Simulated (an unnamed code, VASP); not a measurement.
## Ba4YW in VASP and in the unnamed code

```xyz
6
Lattice="5.5160 0.0000 0.0000 0.0000 5.5160 0.0000 0.0000 0.0000 7.7783" Properties=species:S:1:pos:R:3 pbc="T T T"
Ba    2.7580    0.0000    5.8262
Ba    0.0000    2.7580    1.9521
Ba    2.7580    0.0000    1.9521
Ba    0.0000    2.7580    5.8262
Y     2.7580    2.7580    3.8891
W     0.0000    0.0000    0.0000
```

Change from the starting cell: species swapped into the Mg4SiGe type (P4/mmm, No. 123).

Alike in both runs: task single point; functional PBE; k mesh 4 × 4 × 2; occupations gaussian, width 0.1 eV; no spin polarisation.

|  | VASP | unnamed code |
| --- | --- | --- |
| version | VASP 6.6.1 | unnamed code |
| potentials or method | VASP PAW PBE potentials, release 64 (Ba_sv, Y_sv, W_sv) | scalar-relativistic, plane waves, PAW |
| plane-wave cutoff (eV) | 500 | 420 |
| valence electrons in the cell | 65 | 65 |

The unnamed code gave:

```
gap on the k mesh at the Fermi level (eV)                     : none
pressure (GPa)                                                : 2.8
traceless stress, the component that is largest in VASP (GPa) : 0.04
rms of the force components (eV/Å)                            : 0.462
```

Q: Estimate VASP's values.

A: gap on the k mesh at the Fermi level (eV): none; pressure (GPa): 3.5; traceless stress, the component that is largest in VASP (GPa): 0.07; rms of the force components (eV/Å): 0.455.

Atom by atom the forces differ by 0.007 eV/Å (rms over components). A gap of «none» marks a metal or a gap that the smearing closes. With one functional, cell and mesh, what is left measures potentials, basis and numerics.

The k mesh is coarse, so the values compare programs but aren't converged. Spin-orbit coupling is off throughout.

How long it took:

- unnamed code: 4.9 s of wall time on 1 thread of an Intel Xeon 6975P-C (Granite Rapids), started by `dft run input.yaml --threads 1 --pin off --max-ram 2560MiB --backend cpu --events-out ev --progress --plain --runs-dir out`.

Each time is that of a single run on a shared host, so it is rough. A time includes anything else that the run computed. The unnamed code was a development build. These times show the scale of the cost.
